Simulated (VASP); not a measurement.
Here is a VASP 6.6.1 calculation.

The input INCAR:

```
SYSTEM = TiTe2
  PREC = Accurate
  ENCUT = 520
  EDIFF = 1E-6
  ISMEAR = 0
  SIGMA = 0.1
  LREAL = .FALSE.
  LASPH = .TRUE.
  NELM = 80
  ALGO = Fast
  ISIF = 2
  LWAVE = .FALSE.
  LCHARG = .FALSE.
  GGA = PE
  IVDW = 12
  IBRION = 2
  NSW = 60
  EDIFFG = -0.01
  KPAR = 4
```

Contents of KPOINTS:

```
regular mesh
0
G
  15 15 8
  0 0 0
```

Contents of POSCAR:

```
TiTe2
1.0
    3.7770000000      0.0000000000      0.0000000000
   -1.8885000000      3.2709779501      0.0000000000
    0.0000000000      0.0000000000      6.4980000000
Ti Te
1 2
Direct
    0.0000000000      0.0000000000      0.0000000000
    0.6666666667      0.3333333333      0.2628000000
    0.3333333333      0.6666666667      0.7372000000
```

Potentials or basis: VASP PAW PBE potentials, release 64 (Ti_sv, Te).

Launch:

```bash
$ cat potpaw_PBE.64/Ti_sv/POTCAR potpaw_PBE.64/Te/POTCAR > POTCAR
$ mpirun -np 4 vasp_std > vasp.out
```

(1) Predict the dispersion energy per atom.

(2) Predict the band gap on the k mesh.

(3) Predict the energy gained by relaxing.

## Answers

(1) -0.492 eV.

(2) zero (bands 12 and 13 overlap by 0.65 eV).

(3) 0.1 meV/atom.

Caveat: spin-orbit coupling is left out, which moves the levels of the heavy elements.

Cost: the PBE+D3(BJ) relaxation behind this (3 atoms in its input) took 4.6 min (wall time) on 4 MPI ranks of virtual AMD Turin. The host was shared with other jobs, which can slow a run.
